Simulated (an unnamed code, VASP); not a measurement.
## One calculation of CdO, two programs

```
Cd O
1.0
     0.00000    2.34534    2.34534
     2.34534    0.00000    2.34534
     2.34534    2.34534    0.00000
Cd O
1 1
Direct
  0.00000 0.00000 0.00000
  0.50000 0.50000 0.50000
```

Alike in both runs: task single point; functional PBE0; k mesh 6 × 6 × 6; occupations gaussian, width 0.1 eV; no spin polarisation.

```csv
,VASP,unnamed code
version,VASP 6.6.1,unnamed code
potentials or method,"VASP PAW PBE potentials, release 64 (Cd, O)","scalar-relativistic, plane waves, PAW"
plane-wave cutoff (eV),520,420
valence electrons in the cell,18,26
```

The unnamed code gave:

```
gap on the k mesh at the Fermi level (eV) : 1.60
least direct gap on the mesh (eV)         : 3.00
```

Q: Which values does VASP return?

A: gap on the k mesh at the Fermi level (eV): 1.60; least direct gap on the mesh (eV): 2.96.

VASP's potentials hold 18 valence electrons a cell and the unnamed code's 26, so a difference there can come from the potentials and not from the codes.

How long it took:

- unnamed code: 35 s of wall time on 2 threads of an Arm Neoverse N1, started by `dft run input.yaml --threads 2 --pin off --max-ram 5120MiB --backend cpu --events-out ev --progress --plain --runs-dir out`.

Each time is that of a single run on a shared host, so it is rough. A run may also have computed things that aren't shown. The unnamed code was a development build. These times show the scale of the cost.
